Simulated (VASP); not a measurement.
TaMn: single point with PBE

TaMn:

```
CELL_PARAMETERS angstrom
2.98127 0.00000 0.00000
-1.49064 2.58186 0.00000
0.00000 0.00000 4.69637
ATOMIC_POSITIONS crystal
Ta 0.66667 0.33333 0.50000
Mn 0.33333 0.66667 0.00000
```

The cell was generated, and may not be a known phase.

```
Program             : VASP 6.6.1
Task                : single point
Functional          : PBE
Potentials or basis : VASP PAW PBE potentials, release 64 (Ta_pv, Mn_pv)
Cutoff              : 500 eV
k mesh              : 6 × 6 × 4
Occupations         : gaussian, width 0.1 eV
Spin                : collinear spin, ferromagnetic start
Starting moments    : [0.0, 4.0] μB
```

- Pressure: -12.4 GPa
- Net moment: 3.24 μB per cell
- Site moments: Ta -0.18; Mn +3.37 μB
- Valence electrons inside the program's atomic spheres: Ta 8.76; Mn 11.47

Stress tensor (GPa, compression positive):
```
-13.53   0.00   0.00
  0.00 -13.53   0.00
  0.00   0.00 -10.20
```

Levels at points of the mesh, in eV from the Fermi level:
Spin up:
```csv
k point,band 10,band 11,band 12,band 13,band 14,band 15,band 16,band 17,band 18,band 19
"(0.00, 0.00, 0.00)",-2.10,-1.67,-1.67,-1.23,0.31,0.94,0.94,3.88,3.88,7.55
"(0.50, 0.00, 0.00)",-2.11,-1.88,-1.04,-0.96,-0.55,1.45,3.31,5.99,6.80,7.88
"(0.00, 0.00, 0.50)",-2.17,-2.17,-1.76,-1.76,-0.45,1.22,1.22,3.83,3.83,10.92
"(0.50, 0.00, 0.50)",-2.32,-1.82,-0.97,-0.72,1.20,1.36,2.32,3.18,6.01,7.11
```
Spin down:
| k point | band 6 | band 7 | band 8 | band 9 | band 10 | band 11 | band 12 | band 13 | band 14 | band 15 |
| --- | --- | --- | --- | --- | --- | --- | --- | --- | --- | --- |
| (0.00, 0.00, 0.00) | -33.87 | -7.47 | -3.52 | 0.49 | 0.64 | 0.64 | 0.73 | 1.22 | 1.22 | 1.42 |
| (0.50, 0.00, 0.00) | -34.05 | -3.79 | -2.34 | -2.09 | -0.98 | 0.39 | 0.55 | 1.04 | 2.49 | 3.55 |
| (0.00, 0.00, 0.50) | -33.87 | -6.19 | -4.56 | -0.63 | 0.17 | 0.35 | 0.35 | 0.78 | 0.78 | 2.33 |
| (0.50, 0.00, 0.50) | -34.05 | -3.56 | -3.27 | -1.13 | -0.54 | 0.76 | 1.34 | 1.37 | 2.11 | 2.61 |

Run time: 35 s on 1 thread of Intel(R) Xeon(R) Processor (Emerald Rapids) (shared host), peak memory 0.18 GiB.

Caveat: the k points lie up to 0.41 Å⁻¹ apart; spin-orbit coupling is left out, which moves the levels of the heavy elements.
